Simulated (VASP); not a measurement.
A run of VASP 6.6.1 is set up as follows.

INCAR

```
SYSTEM = BaHfO3
PREC     = Accurate       ! precision mode
ENCUT    = 600            ! plane-wave cutoff, eV
EDIFF    = 1E-6           ! SCF threshold, eV
ISMEAR   = 0              ! smearing method
SIGMA    = 0.1            ! smearing width, eV
LREAL    = .FALSE.        ! projectors in reciprocal space
LASPH    = .TRUE.         ! aspherical terms in the spheres
NELM     = 120            ! most SCF steps
ALGO     = Normal         ! electronic algorithm
ISIF     = 2              ! what is computed and relaxed
LWAVE    = .FALSE.        ! write WAVECAR
LCHARG   = .FALSE.        ! write CHGCAR
GGA      = CA             ! functional
NBANDS   = 27             ! bands
GGA_COMPAT= .FALSE.
```

File KPOINTS:

```
regular mesh
0
G
  4 4 4
  0 0 0
```

POSCAR

```
BaHfO3
1.0
    4.0685612896      0.0000000000      0.0000000000
    0.0000000000      4.0685612896      0.0000000000
    0.0000000000      0.0000000000      4.1648691756
Ba O Hf
1 3 1
Direct
    0.0000000000      0.0000000000      0.0000000000
    0.5000000000      0.5000000000      0.0000000000
    0.0000000000      0.5000000000      0.5000000000
    0.5000000000      0.0000000000      0.5000000000
    0.5000000000      0.5000000000      0.5000000000
```

Potentials or basis: VASP PAW LDA potentials, release 64 (Ba_sv, O, Hf_pv).

Launch:

```console
$ cat potpaw_LDA.64/Ba_sv/POTCAR potpaw_LDA.64/O/POTCAR potpaw_LDA.64/Hf_pv/POTCAR > POTCAR
$ mpirun -np 1 vasp_std > vasp.out
```

**Question.** Estimate the pressure.

**Answer.** 3.1 GPa.

**Question.** Estimate the band gap on the k mesh.

**Answer.** 3.42 eV (least direct gap 3.57 eV).

Stress tensor (GPa, compression positive):
```
 5.41  0.00  0.00
 0.00  5.41  0.00
 0.00  0.00 -1.53
```

Caveat: the stress differs along the axes, from -2 to 5 GPa; spin-orbit coupling is left out, which moves the levels of the heavy elements. A k mesh can miss the band edges.

Timing: the LDA single point behind this (5 atoms in its input) took 44 s of wall time on one MPI rank of Intel Xeon (Emerald Rapids). The host was shared with other jobs.
